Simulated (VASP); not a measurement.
Input of a VASP 6.6.1 run:

Contents of INCAR:

```
  ALGO = Normal
  EDIFF = 1E-8
  ENCUT = 520
  GGA = PS
  GGA_COMPAT = False
  ISIF = 2
  ISMEAR = -1
  LASPH = True
  LCHARG = False
  LEFG = True
  LREAL = False
  LWAVE = False
  NBANDS = 10
  NELM = 120
  PREC = Accurate
  SIGMA = 0.05
```

KPOINTS

```
k-points
0
Gamma
  14 14 14
```

Contents of POSCAR:

```
Os
1.0
   -0.0583500000      1.9158250000      1.9158250000
    1.9158250000     -0.0583500000      1.9158250000
    1.9158250000      1.9158250000     -0.0583500000
Os
1
Direct
    0.0000000000      0.0000000000      0.0000000000
```

Potentials or basis: VASP PAW PBE potentials, release 64 (Os).

Launch:

```bash
$ cat potpaw_PBE.64/Os/POTCAR > POTCAR
$ mpirun -np 1 vasp_std > vasp.out
```

**Question.** Predict the band gap on the k mesh.

**Answer.** Zero (bands 4 and 5 overlap by 3.48 eV).

**Question.** What does it give for the pressure?

**Answer.** -18.8 GPa.

Electric field gradients, principal values (V/Å²):
```
atom   least  middle  greatest (by size)
1 Os  46.282  46.282             -92.563
```

Caveat: the cell differs from its parent crystal (equal xy, yz and zx shear strains of -3 %); the cell stands under tension; without QUAD_EFG the Cq values of the log hold for a quadrupole moment of 1 mb, not for the nuclei; the PAW data sets were made with another functional, which shifts forces and pressure a little; spin-orbit coupling is left out, which moves the levels of the heavy elements.

The VASP run behind this took 41 s on one MPI rank of Intel Xeon 8481C. The host was shared, so the time is rough.
